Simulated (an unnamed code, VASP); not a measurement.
# One calculation of Pb, two programs

Contents of POSCAR:

```
Pb
1.0
   -2.0184862782      2.0184862782      2.0184862782
    2.0184862782     -2.0184862782      2.0184862782
    2.0184862782      2.0184862782     -2.0184862782
Pb
1
Direct
    0.0000000000      0.0000000000      0.0000000000
```

Contents of INCAR.step1:

```
PREC     = Accurate       # precision mode
ENCUT    = 400            # plane-wave cutoff, eV
EDIFF    = 1E-5           # SCF threshold, eV
ISMEAR   = -1             # smearing method
SIGMA    = 0.05           # smearing width, eV
LREAL    = False          # projectors in reciprocal space
LASPH    = True           # aspherical terms in the spheres
NELM     = 120            # most SCF steps
ALGO     = Normal         # electronic algorithm
ISIF     = 2              # what is computed and relaxed
LWAVE    = True           # write WAVECAR
LCHARG   = False          # write CHGCAR
GGA      = PE             # functional
NBANDS   = 13             # bands
GGA_COMPAT= False
```

The input INCAR.step2:

```
PREC     = Accurate       # precision mode
ENCUT    = 400            # plane-wave cutoff, eV
EDIFF    = 1E-6           # SCF threshold, eV
ISMEAR   = -1             # smearing method
SIGMA    = 0.05           # smearing width, eV
LREAL    = False          # projectors in reciprocal space
LASPH    = True           # aspherical terms in the spheres
NELM     = 120            # most SCF steps
ALGO     = Normal         # electronic algorithm
ISIF     = 2              # what is computed and relaxed
LWAVE    = False          # write WAVECAR
LCHARG   = False          # write CHGCAR
GGA      = B3             # functional
LHFCALC  = True           # exact exchange
AEXX     = 0.2            # exact-exchange fraction
AGGAX    = 0.72         
AGGAC    = 0.81         
ALDAC    = 0.19         
PRECFOCK = Normal       
ISTART   = 1            
NBANDS   = 13             # bands
GGA_COMPAT= False
```

The input KPOINTS:

```
Automatic mesh
0
Gamma
  5 5 5
```

File input.yaml:

```yaml
crystal:
  lattice:
    - [-2.0184862782, 2.0184862782, 2.0184862782]
    - [2.0184862782, -2.0184862782, 2.0184862782]
    - [2.0184862782, 2.0184862782, -2.0184862782]
  atoms:
    - { symbol: Pb, position: [0.0, 0.0, 0.0] }
hamiltonian:
  xc: b3lyp
  pseudopotentials: { kind: paw }
kpoints:
  mp_grid: { grid: [5, 5, 5] }
scf:
  occupations: { method: fermi_dirac, width: 0.05 }
output:
  forces: true
  stress: true
  eigenvalues: true
  write_density: true
  write_potential: true
  elf: true
  volumetric_format: npy
```

Alike in both runs: task single point; functional B3LYP; k mesh 5 × 5 × 5; occupations fermi-dirac, width 0.05 eV; no spin polarisation.

```csv
,VASP,unnamed code
version,VASP 6.6.1,unnamed code
potentials or method,"VASP PAW PBE potentials, release 64 (Pb_d)",unnamed-code PAW
plane-wave cutoff (eV),400,420
valence electrons in the cell,14,14
```

```csv
,VASP,unnamed code,unnamed code less VASP
gap on the k mesh at the Fermi level (eV),none,none,-
pressure (GPa),1.6,1.6,-0.03
```

VASP's potentials were made for PBE, not for B3LYP. A gap of «none» marks a metal or a gap that the smearing closes.

The k mesh is coarse, so the values compare programs but aren't converged. Spin-orbit coupling is off throughout.

Run times:

- unnamed code: 8.1 s of wall time on 2 threads of an Intel Xeon at 2.7 GHz, started by `dft run input.yaml --threads 2 --pin off --max-ram 5632MiB --backend cpu --events-out ev --progress --plain --runs-dir out`.

Each time is that of a single run on a host shared with other jobs, which can slow it. A time includes anything else that the run computed. The unnamed code was a development build. These times show the scale of the cost.
